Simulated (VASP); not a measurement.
Wanted: the native input for a VASP 6.6.1 run.

| Item | Value |
| --- | --- |
| Task | single point |
| Functional | PBE |
| Potentials or basis | VASP PAW PBE potentials, release 64 (Fe) |
| Cutoff | 520 eV |
| k mesh | 21 × 21 × 12 |
| Occupations | gaussian, width 0.1 eV |
| Spin | no spin polarisation |
| Dipole correction | no |
| Further INCAR settings | ALGO = Normal; EDIFF = 1e-06; NBANDS = 15 |

The structure of Fe lies in POSCAR:

```
Fe
1.0
    2.5099859294      0.0000000000      0.0000000000
   -1.2549929647      2.1737115780      0.0000000000
    0.0000000000      0.0000000000      3.9628045648
Fe
2
Direct
    0.3333333333      0.6666666667      0.2500000000
    0.6666666667      0.3333333333      0.7500000000
```

This cell differs from its parent crystal: volume scaled by 1.06, then relaxed in part.

One way to write it, as run:

INCAR

```
PREC = Accurate
ENCUT = 520
EDIFF = 1E-6
ISMEAR = 0
SIGMA = 0.1
LREAL = False
LASPH = True
NELM = 80
ALGO = Normal
ISIF = 2
LWAVE = False
LCHARG = True
GGA = PE
LELF = True
LVHAR = True
NBANDS = 15
```

KPOINTS

```
regular mesh
0
Gamma
  21 21 12
```

Potentials or basis: VASP PAW PBE potentials, release 64 (Fe).

Command:

```console
$ cat potpaw_PBE.64/Fe/POTCAR > POTCAR
$ mpirun -np 1 vasp_std > vasp.out
```

It gave:

```
Pressure               : -15.2 GPa
Band gap on the k mesh : zero (band 8 reaches 7.06 eV, above the bottom of band 9 at 5.35 eV)
```

Caveat: the run has no spin polarisation.

Run time: 37 s on 1 thread of Intel(R) Xeon(R) 6975P-C (Granite Rapids) (shared host), peak memory 0.21 GiB.
